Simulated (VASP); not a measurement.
A run of VASP 6.6.1:

The input INCAR:

```
PREC = Accurate
ENCUT = 520
EDIFF = 1E-7
ISMEAR = -1
SIGMA = 0.05
LREAL = Auto
LASPH = T
NELM = 60
ALGO = Normal
ISIF = 2
LWAVE = F
LCHARG = F
GGA = PS
NBANDS = 333
ISYM = 0
```

Contents of KPOINTS:

```
Automatic mesh
0
Gamma
  1 1 1
  0.25 0.25 0.25
```

The input POSCAR:

```
Ti7SnO16
1.0
    9.2254600000      0.0000000000      0.0000000000
    0.0000000000      9.2254600000      0.0000000000
    0.0000000000      0.0000000000      8.9149750000
Ti Sn O
21 3 48
Direct
    0.0013560000      0.9987530000      0.0000520000
    0.9973540000      0.9948270000      0.3336980000
    0.0021310000      0.0023420000      0.6685100000
    0.0008550000      0.4979560000      0.9986320000
    0.0020830000      0.5012580000      0.3323290000
    0.9986620000      0.5010990000      0.6650220000
    0.5021720000      0.0011730000      0.0000110000
    0.5010430000      0.0011800000      0.3370040000
    0.4969760000      0.5000520000      0.9965030000
    0.4980350000      0.4991630000      0.3289780000
    0.4989790000      0.4995370000      0.6654020000
    0.2490690000      0.2482850000      0.1669570000
    0.2511580000      0.2491390000      0.4999160000
    0.2527210000      0.2472520000      0.8292030000
    0.2452020000      0.7502030000      0.1677100000
    0.2504120000      0.7501660000      0.5006080000
    0.2514850000      0.7516260000      0.8340820000
    0.7510090000      0.2503130000      0.1697990000
    0.7481690000      0.2524300000      0.8369920000
    0.7520050000      0.7485390000      0.1651800000
    0.7492510000      0.7454920000      0.8315550000
    0.4975730000      0.0018150000      0.6659030000
    0.7471850000      0.2522490000      0.4945070000
    0.7506320000      0.7526050000      0.4972010000
    0.1508620000      0.1511660000      0.0015480000
    0.1493140000      0.1512430000      0.3384120000
    0.1530170000      0.1556750000      0.6670220000
    0.1515590000      0.6528720000      0.0003430000
    0.1554090000      0.6522230000      0.3342780000
    0.1512180000      0.6494800000      0.6667640000
    0.6537440000      0.1489730000      0.9996090000
    0.6508790000      0.1507580000      0.3319710000
    0.6544850000      0.1528130000      0.6638760000
    0.6565770000      0.6526300000      0.0028010000
    0.6546520000      0.6515740000      0.3368820000
    0.6513850000      0.6537530000      0.6700930000
    0.3478800000      0.3481640000      0.0006700000
    0.3515900000      0.3484290000      0.3385620000
    0.3472510000      0.3496330000      0.6661640000
    0.3481600000      0.8490000000      0.0004700000
    0.3498790000      0.8432760000      0.3325060000
    0.3441450000      0.8436360000      0.6669020000
    0.8483670000      0.3447520000      0.9994870000
    0.8479140000      0.3456880000      0.3351240000
    0.8478790000      0.3490780000      0.6637940000
    0.8478290000      0.8453990000      0.9988670000
    0.8481560000      0.8470810000      0.3326450000
    0.8469440000      0.8469390000      0.6653310000
    0.0977370000      0.4041500000      0.1670190000
    0.0991530000      0.4016170000      0.4962940000
    0.0963460000      0.4069950000      0.8365420000
    0.0975340000      0.8997260000      0.1664990000
    0.0996180000      0.9028310000      0.4992730000
    0.0976580000      0.9052090000      0.8298960000
    0.5966870000      0.4053590000      0.1666600000
    0.5994780000      0.3994440000      0.4977120000
    0.5942540000      0.4050200000      0.8355850000
    0.6004110000      0.8996930000      0.1630960000
    0.5995410000      0.9018470000      0.4970920000
    0.5982220000      0.9037930000      0.8343920000
    0.4001050000      0.1000200000      0.1658350000
    0.4031980000      0.1010880000      0.5041820000
    0.4025370000      0.0979810000      0.8367450000
    0.4013990000      0.6000080000      0.1648330000
    0.4019720000      0.5985090000      0.5014270000
    0.4071290000      0.5978370000      0.8381180000
    0.9022100000      0.0984130000      0.1697230000
    0.8998000000      0.0941010000      0.4942950000
    0.9025960000      0.0983130000      0.8347640000
    0.9065540000      0.6019960000      0.1647640000
    0.9013110000      0.5975470000      0.4986960000
    0.9033090000      0.5995110000      0.8323710000
```

Potentials or basis: VASP PAW PBE potentials, release 64 (Ti_sv, Sn_d, O).

Command:

```bash
$ cat potpaw_PBE.64/Ti_sv/POTCAR potpaw_PBE.64/Sn_d/POTCAR potpaw_PBE.64/O/POTCAR > POTCAR
$ mpirun -np 1 vasp_std > vasp.out
```

Hardware: 1 thread of Intel(R) Xeon(R) Platinum 8375C CPU @ 2.90GHz (Ice Lake), with other jobs on the host.

Question: How long does it take, and how much memory?

Answer: Run time: 87 min on 1 thread of Intel(R) Xeon(R) Platinum 8375C CPU @ 2.90GHz (Ice Lake) (shared host), peak memory 1.1 GiB. Counts: scf iterations 21, k points 4.
